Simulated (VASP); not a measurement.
P, 4 atoms in the cell. Symmetry: Cmce, No. 64, orthorhombic system. The conventional cell has a = 3.310 Å, b = 10.500 Å, c = 4.380 Å, α = 90.00°, β = 90.00°, γ = 90.00°. Within 2.9 Å of P (site symmetry m) lie 3 P at 2.17 to 2.20 Å. 

| Quantity | Value |
| --- | --- |
| Program | VASP 6.6.1 |
| Task | relaxation of cell and atoms |
| Functional | PBE |
| Potentials or basis | VASP PAW PBE potentials, release 64 (P) |
| Cutoff | 600 eV |
| k mesh | 6 × 6 × 4 |
| Occupations | fermi-dirac, width 0.05 eV |
| Spin | no spin polarisation |
| Dipole correction | no |
| Further INCAR settings | ALGO = Normal; EDIFF = 1e-06; IBRION = 2; EDIFFG = -0.01; NSW = 80; ISIF = 3 |

Potentials or basis: VASP PAW PBE potentials, release 64 (P).

Run with:

```console
$ cat potpaw_PBE.64/P/POTCAR > POTCAR
$ mpirun -np 1 vasp_std > vasp.out
```

Hardware: 1 thread of Intel Xeon 8259CL, with other jobs on the host.

Question: How long does it take, and how much memory?

Answer: Run time: 18 min on 1 thread of Intel Xeon 8259CL, with other jobs on the host, peak memory 0.29 GiB. Counts: scf iterations 124, k points 39, ion steps 19.
